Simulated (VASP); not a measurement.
Runs of VASP 6.6.1 on Ge. Symmetry: P6_3/mmc, No. 194, hexagonal system. The conventional cell has a = 3.998 Å, b = 3.998 Å, c = 6.599 Å, α = 90.00°, β = 90.00°, γ = 120.00°. Within 3.2 Å of Ge (site symmetry 3m) lie 4 Ge at 2.45 to 2.47 Å. 

| smearing | gap on the mesh (eV) | pressure (GPa) | largest force (eV/Å) |
| --- | --- | --- | --- |
| methfessel-paxton 0.1 eV | 0.06 | -0.9 | 0.01 |
| methfessel-paxton 0.15 eV | 0.06 | -0.9 | 0.01 |
| methfessel-paxton 0.0122 eV | 0.06 | (a) | 0.01 |
| methfessel-paxton 0.25 eV | - | -0.8 | - |

Alike in all rows: task single point; level r2SCAN+D3(BJ); potentials or basis VASP PAW PBE potentials, release 64 (Ge_d); no spin polarisation; cell as given; k mesh 6 × 6 × 3; cutoff (eV) 520.

Task: Fill in the values left out.

Result: (a) -1.0.

Caveats: three body term missing; the PAW data sets were made with another functional, which shifts forces and pressure a little; pairwise dispersion overbinds metals, which lowers pressure and volume (some runs).

A k mesh can miss the band edges, and the runs leave out spin-orbit coupling on Ge.

Cost: 4 timed runs behind this (r2SCAN+D3(BJ) single point; inputs of 4 atoms) took 98 s to 2.3 min of wall time each, on one MPI rank of AMD EPYC 9R45 (Zen 5). Launch command: `mpirun -np 1 vasp_std > vasp.out`. The hosts were shared with other jobs, which can slow a run.
